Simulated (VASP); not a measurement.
Input of a VASP 6.6.1 run:

Contents of INCAR:

```
PREC = Accurate
ENCUT = 500
EDIFF = 1E-6
ISMEAR = 1
SIGMA = 0.1
LREAL = False
LASPH = True
NELM = 120
ALGO = Normal
ISIF = 2
LWAVE = False
LCHARG = False
GGA = PE
NBANDS = 12
GGA_COMPAT = False
```

KPOINTS

```
regular mesh
0
Gamma
  20 20 20
```

POSCAR

```
Au
1.0
    0.0000000000      2.0790000000      2.0790000000
    2.0790000000      0.0000000000      2.0790000000
    2.0790000000      2.0790000000      0.0000000000
Au
1
Direct
    0.0000000000      0.0000000000      0.0000000000
```

Potentials or basis: VASP PAW PBE potentials, release 64 (Au).

Run with:

```sh
$ cat potpaw_PBE.64/Au/POTCAR > POTCAR
$ mpirun -np 1 vasp_std > vasp.out
```

Question: Estimate the band gap on the k mesh.

Answer: Zero (an odd number of electrons rules out a gap without spin polarisation).

Question: What does it give for the pressure?

Answer: -0.2 GPa.

Caveat: spin-orbit coupling is left out, which moves the levels of the heavy elements.

Cost: the PBE single point behind this took 26 s on one MPI rank of Intel Xeon 8481C. The host was shared with other jobs, which can slow a run.
